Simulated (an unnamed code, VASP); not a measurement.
**Li2C in VASP and in the unnamed code**

```xyz
3
Lattice="-1.3455 1.3455 3.7069 1.3455 -1.3455 3.7069 1.3455 1.3455 -3.7069" Properties=species:S:1:pos:R:3 pbc="T T T"
Li    0.0000    0.0000    4.7887
Li    0.0000    0.0000    2.6251
C     0.0000    0.0000    0.0000
```

Alike in both runs: functional PBE; k mesh 24 × 24 × 24; occupations gaussian, width 0.1 eV; no spin polarisation.

The unnamed code relaxed the structure, and its values are those at the end. VASP's run is a single point on that final structure, the one shown.

|  | VASP | unnamed code |
| --- | --- | --- |
| version | VASP 6.6.1 | unnamed code |
| potentials or method | VASP PAW PBE potentials, release 64 (Li_sv, C) | scalar-relativistic, plane waves, PAW |
| plane-wave cutoff (eV) | 520 | 420 |
| valence electrons in the cell | 10 | 10 |

VASP gave:

```
gap on the k mesh at the Fermi level (eV) : none
rms of the force components (eV/Å)        : 0.004
```

Problem. Which values does the unnamed code return?

Solution. gap on the k mesh at the Fermi level (eV): none; rms of the force components (eV/Å): 0.000.

A gap of «none» marks a metal or a gap that the smearing closes.

Noted on VASP's run: the cutoff is under 1.25 times that of the potentials, so the pressure is a little rough.

How long it took:

- unnamed code: 129 s of wall time on 1 thread of an Arm Neoverse V1, started by `dft run input.yaml --threads 1 --pin off --max-ram 2560MiB --backend cpu --events-out ev --progress --plain --runs-dir out`.

Each run was timed once on a host shared with other jobs, which can slow it. The unnamed code's time covers its whole relaxation, of 8 steps. The unnamed code was a development build. These times show the scale of the cost.
